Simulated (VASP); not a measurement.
A run of VASP 6.6.1 is set up as follows.

INCAR

```
  ALGO = Normal
  EDIFF = 1E-6
  ENCUT = 500
  GGA = PE
  GGA_COMPAT = False
  ISIF = 2
  ISMEAR = 0
  LASPH = True
  LCHARG = True
  LELF = True
  LREAL = False
  LVHAR = True
  LWAVE = False
  NBANDS = 28
  NELM = 120
  PREC = Accurate
  SIGMA = 0.2
```

Contents of KPOINTS:

```
k-points
0
Gamma
  4 4 3
```

POSCAR

```
Si6Ru
1.0
    2.4434829183     -3.2011930184     -0.4145194039
    2.4434829183      3.2011930184     -0.4145194039
   -3.1714637539      0.0000000000      7.3608054049
Si Ru
6 1
Direct
    0.0000000000      0.0000000000      0.5000000000
    0.5000000000      0.5000000000      0.0000000000
    0.2829093595      0.7678664089      0.7509073126
    0.2321335911      0.7170906405      0.2490926874
    0.7170906405      0.2321335911      0.2490926874
    0.7678664089      0.2829093595      0.7509073126
    0.0000000000      0.0000000000      0.0000000000
```

Potentials or basis: VASP PAW PBE potentials, release 64 (Si, Ru_pv).

Run with:

```bash
$ cat potpaw_PBE.64/Si/POTCAR potpaw_PBE.64/Ru_pv/POTCAR > POTCAR
$ mpirun -np 1 vasp_std > vasp.out
```

Task: Estimate the pressure.

Result: 0.3 GPa.

Task: What does it give for the largest force?

Result: 0.015 eV/Å.

Task: Estimate the band gap on the k mesh.

Result: Zero (bands 19 and 20 overlap by 0.76 eV).

Forces in eV/Å, atoms in the order of the input:
```
Si   0.000  0.000  0.000
Si   0.000  0.000  0.000
Si  -0.004  0.013 -0.007
Si   0.004  0.013  0.007
Si   0.004 -0.013  0.007
Si  -0.004 -0.013 -0.007
Ru   0.000  0.000  0.000
```

Caveat: the k points lie up to 0.41 Å⁻¹ apart, too coarse for converged energies and pressures of a metal.

Cost: the PBE single point behind this (7 atoms in its input) needed 49 s of wall time on one MPI rank of Intel Xeon 8481C. The host was shared with other jobs, which can slow a run.
